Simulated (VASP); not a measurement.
Al12N: relaxation of the atoms with PBE

System: Al12N, a slab with vacuum.

```
Al N
1.0
     5.71430    0.00000    0.00000
     0.00000    5.71430    0.00000
     0.00000    0.00000   19.67502
Al N
12 1
Direct
  0.25000 0.25000 0.20330
  0.25000 0.75000 0.20330
  0.75000 0.25000 0.20330
  0.75000 0.75000 0.20330
  0.00000 0.00000 0.30928
  0.00000 0.50000 0.30928
  0.50000 0.00000 0.30928
  0.50000 0.50000 0.30928
  0.25000 0.25000 0.41550
  0.25000 0.75000 0.41550
  0.75000 0.25000 0.41550
  0.75000 0.75000 0.41550
  0.33333 0.50000 0.46558
```

```json
{
 "Program": "VASP 6.6.1",
 "Task": "relaxation of the atoms",
 "Functional": "PBE",
 "Potentials or basis": "VASP PAW PBE potentials, release 64 (Al, N)",
 "Cutoff": "520 eV",
 "k mesh": "5 × 5 × 1",
 "Occupations": "gaussian, width 0.1 eV",
 "Spin": "no spin polarisation",
 "Dipole correction": "yes",
 "Atoms held fixed (from 0)": "[0, 1, 2, 3, 4, 5, 6, 7, 8, 9, 10, 11]",
 "Further INCAR settings": "ALGO = Normal; EDIFF = 1e-06; IBRION = 2; EDIFFG = -0.025; NSW = 36",
 "Atoms held along some axes (from 0)": "atom 12 along a and b"
}
```

```
Energy gained by relaxing : 0.0 meV/atom
Ionic steps               : 2
Band gap on the k mesh    : zero (an odd number of electrons rules out a gap without spin polarisation)
```

Final structure:
```
Al N
1.0
     5.71430    0.00000    0.00000
     0.00000    5.71430    0.00000
     0.00000    0.00000   19.67502
Al N
12 1
Direct
  0.25000 0.25000 0.20330
  0.25000 0.75000 0.20330
  0.75000 0.25000 0.20330
  0.75000 0.75000 0.20330
  0.00000 0.00000 0.30928
  0.00000 0.50000 0.30928
  0.50000 0.00000 0.30928
  0.50000 0.50000 0.30928
  0.25000 0.25000 0.41550
  0.25000 0.75000 0.41550
  0.75000 0.25000 0.41550
  0.75000 0.75000 0.41550
  0.33333 0.50000 0.46548
```

Levels at points of the mesh, in eV from the Fermi level:
| k point | band 18 | band 19 | band 20 | band 21 | band 22 | band 23 |
| --- | --- | --- | --- | --- | --- | --- |
| (0.00, 0.00, 0.00) | -1.05 | -0.80 | -0.51 | -0.34 | -0.23 | -0.04 |

Wall time 3.9 min on 1 thread of AMD EPYC 9R45 96-Core Processor (Zen 5), on a shared host, peak memory 0.59 GiB.
